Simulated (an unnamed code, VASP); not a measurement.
## GaP: VASP beside the unnamed code

```
Ga P
1.0
     0.00000    2.75500    2.75500
     2.75500    0.00000    2.75500
     2.75500    2.75500    0.00000
Ga P
1 1
Cartesian
  0.0000 0.0000 0.0000
  1.3775 1.3775 1.3775
```

Alike in both runs: task single point; functional HSE06; k mesh 6 × 6 × 6; occupations fermi-dirac, width 0.02 eV; no spin polarisation.

|  | VASP | unnamed code |
| --- | --- | --- |
| version | VASP 6.6.1 | unnamed-code development build |
| potentials or method | VASP PAW PBE potentials, release 64 (Ga_d, P), cutoff 400 eV | plane waves, PAW datasets (generated hard set |
| valence electrons in the cell | 18 | 26 |

|  | VASP | unnamed code | unnamed code less VASP |
| --- | --- | --- | --- |
| gap on the k mesh at the Fermi level (eV) | 2.36 | 2.35 | -0.004 |

VASP's potentials hold 18 valence electrons a cell and the unnamed code's 26, so a difference there can come from the potentials and not from the codes.

The command was `mpirun -np 1 vasp_std > vasp.out`.
